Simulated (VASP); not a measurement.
# Si21H10F4 in VASP: single point with LDA

Aim: the single point of Si21H10F4 with LDA.

All numbers are computed with VASP 6.6.1; they aren't measurements. Logs are shortened: lines on timing, memory, paths and dates and some standing lists are left out, and cuts for length are marked.

## 1. The cell of the first run

The cell holds a slab with vacuum, 35 atoms: a = 7.679 Å, b = 7.679 Å, c = 21.254 Å, α = 90.00°, β = 90.00°, γ = 90.00°.

## 2. Single point, LDA

File INCAR:

```
PREC     = Accurate       # precision mode
ENCUT    = 520            # plane-wave cutoff, eV
EDIFF    = 1E-6           # SCF threshold, eV
ISMEAR   = -1             # smearing method
SIGMA    = 0.02           # smearing width, eV
LREAL    = Auto         
LASPH    = True           # aspherical terms in the spheres
NELM     = 120            # most SCF steps
ALGO     = Normal         # electronic algorithm
ISIF     = 2              # what is computed and relaxed
LWAVE    = False          # write WAVECAR
LCHARG   = False          # write CHGCAR
GGA      = CA             # functional
NBANDS   = 84             # bands
GGA_COMPAT= False        
NELMDL   = -8
```

File KPOINTS:

```
regular mesh
0
Gamma
  1 1 1
```

File POSCAR:

```
Si21H10F4
1.0
    7.6791800000      0.0000000000      0.0000000000
    0.0000000000      7.6791800000      0.0000000000
    0.0000000000      0.0000000000     21.2543620000
H Si F
10 21 4
Direct
    0.4093926695      0.0000000000      0.0470491657
    0.0906086327      0.0000000000      0.0470491657
    0.9093939718      0.0000000000      0.0470491657
    0.5906099349      0.0000000000      0.0470491657
    0.4093926695      0.5000013022      0.0470491657
    0.0906086327      0.5000013022      0.0470491657
    0.9093939718      0.5000013022      0.0470491657
    0.5906099349      0.5000013022      0.0470491657
    0.2460028284      0.5565568199      0.3728269990
    0.7682591110      0.2485421621      0.3850974214
    0.2500006511      0.0000000000      0.0877702186
    0.7500019533      0.0000000000      0.0877702186
    0.2500006511      0.5000013022      0.0877702186
    0.7500019533      0.5000013022      0.0877702186
    0.1763990426      0.2308579822      0.1340477781
    0.8101516047      0.2654580307      0.1334973028
    0.1082146792      0.7397664855      0.1193025695
    0.8328753851      0.7518250647      0.1282560258
    0.0146760461      0.3395023948      0.2067763784
    0.4754674327      0.3195393258      0.1700450947
   -0.0580660956      0.7908656914      0.2174283095
    0.4711440544      0.6785359895      0.1056818360
    0.0175539576      0.0414236937      0.2638046722
    0.6039837587     -0.0308366258      0.1745618147
   -0.0559955620      0.5501889525      0.2671216384
    0.5195997489      0.4213080042      0.2747812426
    0.2819702104      0.1932367779      0.2381205326
    0.7614875547      0.1921950000      0.2281319947
    0.2405986056      0.4418049844      0.3109102969
    0.7654202662      0.3329001274      0.3185699011
    0.2979094122      0.8302969848      0.2007917245
    0.6103516261      0.5515172193      0.2091570662
    0.3870725781      1.2634682349      0.3475051380
    0.2173539362      0.4426514289      0.1892976134
    0.3598040416      0.8095786269      0.2690506542
```

Potentials or basis: VASP PAW LDA potentials, release 64 (H, Si, F).

Launch:

```sh
$ cat potpaw_LDA.64/H/POTCAR potpaw_LDA.64/Si/POTCAR potpaw_LDA.64/F/POTCAR > POTCAR
$ mpirun -np 1 vasp_gam > vasp.out
```

OUTCAR:

```text
PREC = Accurate
   ENCUT = 520
   EDIFF = 1E-6
   ISMEAR = -1
   LREAL = Auto
   LASPH = True
   NELM = 120
   ISIF = 2
   GGA = CA
   NELMDL = -8

 ion  position               nearest neighbor table
   1  0.409  0.000  0.047-  11 1.50
   2  0.091  0.000  0.047-  11 1.50
   3  0.909  0.000  0.047-  12 1.50
   4  0.591  0.000  0.047-  12 1.50
   5  0.409  0.500  0.047-  13 1.50  22 1.91
   6  0.091  0.500  0.047-  13 1.50
   7  0.909  0.500  0.047-  14 1.50
   8  0.591  0.500  0.047-  14 1.50
   9  0.246  0.557  0.373-  29 1.58
  10  0.768  0.249  0.385-  30 1.56
  11  0.250  0.000  0.088-   1 1.50   2 1.50  15 2.10  17 2.37  31 2.76  22 3.02
  12  0.750  0.000  0.088-   4 1.50   3 1.50  24 2.17  18 2.19  16 2.31
  13  0.250  0.500  0.088-   5 1.50   6 1.50  22 2.22  34 2.22  17 2.24  15 2.36  20 2.82
  14  0.750  0.500  0.088-   8 1.50   7 1.50  16 2.10  18 2.21  22 2.57  20 3.07
  15  0.176  0.231  0.134-  34 2.03  11 2.10  19 2.15  13 2.36  27 2.37  20 2.51  16 2.83
  16  0.810  0.265  0.133-  14 2.10  28 2.12  19 2.28  12 2.31  20 2.72  15 2.83  24 2.91
  17  0.108  0.740  0.119-  18 2.12  13 2.24  31 2.37  11 2.37  21 2.48  22 2.84
  18  0.833  0.752  0.128-  21 2.09  17 2.12  12 2.19  14 2.21  24 2.62  22 2.87
  19  0.015  0.340  0.207-  34 1.79  25 2.13  15 2.15  16 2.28  28 2.29  27 2.43  23 2.59  29 2.92
                            30 3.05
  20  0.475  0.320  0.170-  32 2.22  34 2.23  27 2.29  26 2.38  15 2.51  28 2.70  16 2.72  13 2.82
                            24 2.87  14 3.07  22 3.08
  21  0.942  0.791  0.217-  18 2.09  25 2.13  23 2.24  17 2.48  31 2.77  24 3.07
  22  0.471  0.679  0.106-   5 1.91  13 2.22  14 2.57  31 2.69  17 2.84  24 2.86  18 2.87  11 3.02
                            20 3.08
  23  0.018  0.041  0.264-  21 2.24  27 2.40  28 2.40  19 2.59  31 3.01
  24  0.604  0.969  0.175-  12 2.17  28 2.39  18 2.62  31 2.64  22 2.86  20 2.87  16 2.91  21 3.07

  25  0.944  0.550  0.267-  21 2.13  19 2.13  30 2.42  29 2.60
  26  0.520  0.421  0.275-  32 1.85  30 2.21  33 2.21  29 2.28  20 2.38  27 2.65  28 2.74
  27  0.282  0.193  0.238-  34 2.23  20 2.29  15 2.37  23 2.40  19 2.43  29 2.48  33 2.52  26 2.65
                            31 2.90
  28  0.761  0.192  0.228-  16 2.12  30 2.21  19 2.29  24 2.39  23 2.40  20 2.70  26 2.74
  29  0.241  0.442  0.311-   9 1.58  33 1.94  26 2.28  27 2.48  25 2.60  19 2.92
  30  0.765  0.333  0.319-  10 1.56  28 2.21  26 2.21  25 2.42  19 3.05
  31  0.298  0.830  0.201-  35 1.53  17 2.37  24 2.64  22 2.69  11 2.76  21 2.77  27 2.90  23 3.01

  32  0.610  0.552  0.209-  26 1.85  20 2.22
  33  0.387  0.263  0.348-  29 1.94  26 2.21  27 2.52
  34  0.217  0.443  0.189-  19 1.79  15 2.03  13 2.22  20 2.23  27 2.23
  35  0.360  0.810  0.269-  31 1.53

  LATTYP: Found a simple tetragonal cell.
 ALAT       =     7.6791800000
 C/A-ratio  =     2.7677905714

  Lattice vectors:

 A1 = (   7.6791800000,   0.0000000000,   0.0000000000)
 A2 = (   0.0000000000,   7.6791800000,   0.0000000000)
 A3 = (   0.0000000000,   0.0000000000,  21.2543620000)

Analysis of symmetry for initial positions (statically):
=====================================================================
 Subroutine PRICEL returns:
 Original cell was already a primitive cell.

 Routine SETGRP: Setting up the symmetry group for a
 simple tetragonal supercell.

 Subroutine GETGRP returns: Found  1 space group operations
 (whereof  1 operations were pure point group operations)
 out of a pool of 16 trial point group operations.

The static configuration has the point symmetry C_1 .

Analysis of symmetry for dynamics (positions and initial velocities):
=====================================================================
 Subroutine PRICEL returns:
 Original cell was already a primitive cell.

 Routine SETGRP: Setting up the symmetry group for a
 simple tetragonal supercell.

 Subroutine GETGRP returns: Found  1 space group operations
 (whereof  1 operations were pure point group operations)
 out of a pool of 16 trial point group operations.

The dynamic configuration has the point symmetry C_1 .

 Subroutine INISYM returns: Found  1 space group operations
 (whereof  1 operations are pure point group operations),
 and found     1 'primitive' translations

----------------------------------------------------------------------------------------

                                     Primitive cell

  volume of cell :    1253.3656

  direct lattice vectors                    reciprocal lattice vectors
     7.679180000  0.000000000  0.000000000     0.130222237  0.000000000  0.000000000
     0.000000000  7.679180000  0.000000000     0.000000000  0.130222237  0.000000000
     0.000000000  0.000000000 21.254362000     0.000000000  0.000000000  0.047049166

  length of vectors
     7.679180000  7.679180000 21.254362000     0.130222237  0.130222237  0.047049166

  position of ions in fractional coordinates (direct lattice)
     0.409392670  0.000000000  0.047049166
     0.090608633  0.000000000  0.047049166
     0.909393972  0.000000000  0.047049166
     0.590609935  0.000000000  0.047049166
     0.409392670  0.500001302  0.047049166
     0.090608633  0.500001302  0.047049166
[... 27 lines left out ...]
     0.217353936  0.442651429  0.189297613
     0.359804042  0.809578627  0.269050654

  ion indices of the primitive-cell ions
   primitive index   ion index
                 1           1
                 2           2
                 3           3
                 4           4
                 5           5
                 6           6
[... 27 lines left out ...]
                34          34
                35          35

----------------------------------------------------------------------------------------

 KPOINTS: regular mesh

Automatic generation of k-mesh.
 Grid dimensions read from file:
 generate k-points for:    1    1    1

 Generating k-lattice:

  Cartesian coordinates                     Fractional coordinates (reciprocal lattice)
     0.130222237  0.000000000  0.000000000     1.000000000  0.000000000  0.000000000
     0.000000000  0.130222237  0.000000000     0.000000000  1.000000000  0.000000000
     0.000000000  0.000000000  0.047049166     0.000000000  0.000000000  1.000000000

  Length of vectors
     0.130222237  0.130222237  0.047049166

  Shift w.r.t. Gamma in fractional coordinates (k-lattice)
     0.000000000  0.000000000  0.000000000

 Subroutine IBZKPT returns following result:
 ===========================================

 Found      1 irreducible k-points:

 Following reciprocal coordinates:
            Coordinates               Weight
  0.000000  0.000000  0.000000      1.000000
   k-points           NKPTS =      1   k-points in BZ     NKDIM =      1   number of bands    NBANDS=     84
   number of dos      NEDOS =    301   number of ions     NIONS =     35
   total plane-waves  NPLWV = 576000
   dimension x,y,z NGX =    60 NGY =   60 NGZ =  160
   dimension x,y,z NGXF=   120 NGYF=  120 NGZF=  320
   ions per type =              10  21   4
   NGX,Y,Z   is equivalent  to a cutoff of  12.99, 12.99, 12.51 a.u.
   NGXF,Y,Z  is equivalent  to a cutoff of  25.98, 25.98, 25.03 a.u.
 SYSTEM =  unknown system
   PREC   = accura    normal or accurate (medium, high low for compatibility)
   ISTART =      0    job   : 0-new  1-cont  2-samecut
   ICHARG =      2    charge: 1-file 2-atom 10-const
   ISPIN  =      1    spin polarized calculation?
   LNONCOLLINEAR =      F non collinear calculations
   LSORBIT =      F    spin-orbit coupling
   LASPH  =      T    aspherical Exc in radial PAW
   ENCUT  =  520.0 eV  38.22 Ry    6.18 a.u.  14.28 14.28 39.52*2*pi/ulx,y,z
   NELM   =    120;   NELMIN=  2; NELMDL= -8     # of ELM steps
   EDIFF  = 0.1E-05   stopping-criterion for ELM
   LREAL  =      T    real-space projection
   EDIFFG = 0.1E-04   stopping-criterion for IOM
   NSW    =      0    number of steps for IOM
   IBRION =     -1    ionic relax: 0-MD 1-quasi-New 2-CG
   NFREE  =      0    steps in history (QN), initial steepest desc. (CG)
   ISIF   =      2    stress and relaxation
   ISYM   =      2    0-nonsym 1-usesym 2-fastsym
   POTIM  = 0.5000    time-step for ionic-motion
   TEBEG  =    0.0;   TEEND  =   0.0 temperature during run
   PSTRESS=    0.0 pullay stress
   NELECT =     122.0000    total number of electrons
   NUPDOWN=      -1.0000    fix difference up-down
   EMIN   =  10.00;   EMAX   =-10.00  energy-range for DOS
   EFERMI =   0.00;   METHOD = LEGACY
   ISMEAR =    -1;   SIGMA  =   0.02  broadening in eV -4-tet -1-fermi 0-gaus
   EFERMI_NEDOS =   21; number of points for ismear=-14 and -15
   IALGO  =     38    algorithm
   IMIX   =      4    mixing-type and parameters
     AMIX     =   0.40;   BMIX     =  1.00
     AMIX_MAG =   1.60;   BMIX_MAG =  1.00
  volume/ion in A,a.u.               =      35.81       241.66
  Fermi-wavevector in a.u.,A,eV,Ry     =   0.753070  1.423097  7.716066  0.567115
  Thomas-Fermi vector in A             =   1.850426
   LORBIT       =      0    0 simple, 1 ext, 2 COOP (PROOUT), +10 PAW based schemes
   GGA     = CA    functional components
   LHFCALC =     F    Hartree Fock is set to
   AEXX    =    0.0000 exact exchange contribution
   IVDW    =     0    specifies the selected vdW correction
   LEPSILON=     F    determine dielectric tensor
   LRPA    =     F    only Hartree local field effects (RPA)
 non-spin polarized calculation
  energy-cutoff  :      520.00
  volume of cell :     1253.37
 maximum number of plane-waves:     16892
 NGX is ok and might be reduce to    60
   NGX = 29   NGY = 29   NGZ = 79

 number of electron     122.0000002 magnetization

 Free energy of the ion-electron system (eV)
  ---------------------------------------------------
  ext. energy  EPLUGINS =         0.00000000
  ---------------------------------------------------
  free energy    TOTEN  =      -157.30510579 eV

  energy without entropy =     -157.30509977  energy(sigma->0) =     -157.30510278

 E-fermi :  -0.8726     XC(G=0):  -4.0944

 val. band max:       -1.1142076229   @ k =   0.0000   0.0000   0.0000
 cond. band min:      -0.6312446650   @ k =   0.0000   0.0000   0.0000
 fundamental gap:      0.4829629579
 Fermi energy:        -0.8725969257

 k-point     1 :       0.0000    0.0000    0.0000
  band No.  band energies     occupation
      1     -27.7437      2.00000
      2     -26.8168      2.00000
      3     -25.6940      2.00000
      4     -24.6901      2.00000
      5     -14.2874      2.00000
      6     -13.5133      2.00000
[... 65 lines left out ...]
     72       1.3562      0.00000
     73       1.5885      0.00000
 [bands above 73 left out]

------------------------ aborting loop because EDIFF is reached ----------------------------------------

  FORCE on cell =-STRESS in cart. coord.  units (eV):
  Direction    XX          YY          ZZ          XY          YZ          ZX
  --------------------------------------------------------------------------------------
  -------------------------------------------------------------------------------------
  Total       48.3103174     47.4666008     41.5973761     -0.5055062      1.7286088     -3.1598065
  in kB       61.7550823     60.6765594     53.1739290     -0.6461886      2.2096807     -4.0391809
  external PRESSURE =      58.5351902 kB  Pullay stress =       0.0000000 kB

 VOLUME and BASIS-vectors are now :
 -----------------------------------------------------------------------------
  energy-cutoff  :      520.00
  volume of cell :     1253.37
      direct lattice vectors                 reciprocal lattice vectors
     7.679180000  0.000000000  0.000000000     0.130222237  0.000000000  0.000000000
     0.000000000  7.679180000  0.000000000     0.000000000  0.130222237  0.000000000
     0.000000000  0.000000000 21.254362000     0.000000000  0.000000000  0.047049166

 POSITION                                       TOTAL-FORCE (eV/Angst)
 -----------------------------------------------------------------------------------
      3.14380      0.00000      1.00000        -0.450181      0.165390     -0.104181
      0.69580      0.00000      1.00000        -0.120148     -0.019714     -0.847085
      6.98340      0.00000      1.00000        -0.028253      0.273208     -0.472105
      4.53540      0.00000      1.00000         0.480267      0.181117     -0.449810
      3.14380      3.83960      1.00000         0.005750     -0.163370     -1.434255
      0.69580      3.83960      1.00000        -1.099856      0.067054     -0.896921
[... 27 lines left out ...]
      1.66910      3.39920      4.02340         0.535125      5.475779      1.387108
      2.76300      6.21690      5.71850         0.667922     -1.052511      3.226741
 -----------------------------------------------------------------------------------
    total drift:                                0.002376      0.002362     -0.010524

  FREE ENERGIE OF THE ION-ELECTRON SYSTEM (eV)
  ---------------------------------------------------
  free  energy   TOTEN  =      -157.3051057871 eV

  energy  without entropy=     -157.3050997681  energy(sigma->0) =     -157.30510278
```

Run time: 7.2 min. Hardware: 1 thread of Intel Xeon (Emerald Rapids), shared host; peak memory 0.72 GiB.

Results:

- Free energy: -157.3051 eV
- Largest force: 5.674 eV/Å

Forces on the atoms (eV/Å):
```
H   -0.450  0.165 -0.104
H   -0.120 -0.020 -0.847
H   -0.028  0.273 -0.472
H    0.480  0.181 -0.450
H    0.006 -0.163 -1.434
H   -1.100  0.067 -0.897
H    0.853 -0.032 -0.856
H    0.086 -0.290 -0.757
H    0.000 -0.836 -0.528
H    0.039  0.482 -0.735
Si   0.575 -2.725 -0.619
Si   0.551  1.900 -2.674
Si  -0.415 -2.654 -0.512
Si  -0.722  1.628 -0.701
Si   1.235  0.338 -1.782
Si   0.466 -1.347 -1.470
Si   3.143  0.924  0.156
Si  -3.288 -1.070 -0.939
Si  -1.192 -0.921  0.793
Si   1.403 -1.249 -1.309
Si   0.800  2.003  1.397
Si   0.351  1.337  2.433
Si   0.086  0.875 -0.146
Si  -1.926 -0.633  2.032
Si   0.636 -1.988  2.881
Si  -0.426  0.762 -0.514
Si  -0.608 -2.866  0.551
Si  -0.885 -2.232  2.020
Si  -0.215  0.889  1.402
Si   0.326  0.679  1.448
Si  -0.462  0.957 -3.504
F    0.086  0.671  1.684
F   -0.489  0.473 -0.162
F    0.535  5.476  1.387
F    0.668 -1.053  3.227
```

Caveat: the k points lie up to 0.82 Å⁻¹ apart, too coarse for converged energies, forces and pressures; there is no dipole correction, which matters where the two faces differ.
